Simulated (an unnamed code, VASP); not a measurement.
Al3InN4 in VASP and in the unnamed code

```
Al In N
1.0
     3.22078    0.00000    0.00000
     0.00000    3.22078    0.00000
     0.00000    0.00000    9.13911
Al In N
3 1 4
Direct
  0.00000 0.00000 0.73154
  0.00000 0.00000 0.26846
  0.50000 0.50000 0.50000
  0.50000 0.50000 0.00000
  0.50000 0.00000 0.84457
  0.00000 0.50000 0.15543
  0.50000 0.00000 0.38434
  0.00000 0.50000 0.61566
```

Alike in both runs: functional PBE; k mesh 8 × 8 × 4; occupations gaussian, width 0.02 eV; no spin polarisation.

The unnamed code relaxed the structure, and its values are those at the end. VASP's run is a single point on that final structure, the one shown.

```csv
,VASP,unnamed code
version,VASP 6.6.1,unnamed code
potentials or method,"VASP PAW PBE potentials, release 64 (Al, In_d, N), cutoff 520 eV","scalar-relativistic, plane waves, PAW"
valence electrons in the cell,42,42
```

```csv
,VASP,unnamed code,unnamed code less VASP
gap on the k mesh at the Fermi level (eV),1.94,1.94,+0.001
least direct gap on the mesh (eV),1.94,1.94,+0.001
pressure (GPa),-0.1,0.0,+0.12
rms of the force components (eV/Å),0.010,0.001,-0.0099
```

With one functional, cell and mesh, what is left measures potentials, basis and numerics.

Time and hardware:

- unnamed code: 91 s of wall time on 1 thread of an Arm Neoverse N1, started by `dft run input.yaml --threads 1 --pin off --max-ram 2560MiB --backend cpu --events-out ev --progress --plain --runs-dir out`.

Each run was timed once on a shared host, so it is rough. The unnamed code's time covers its whole relaxation, of 4 steps. The unnamed code was a development build. These times show the scale of the cost.
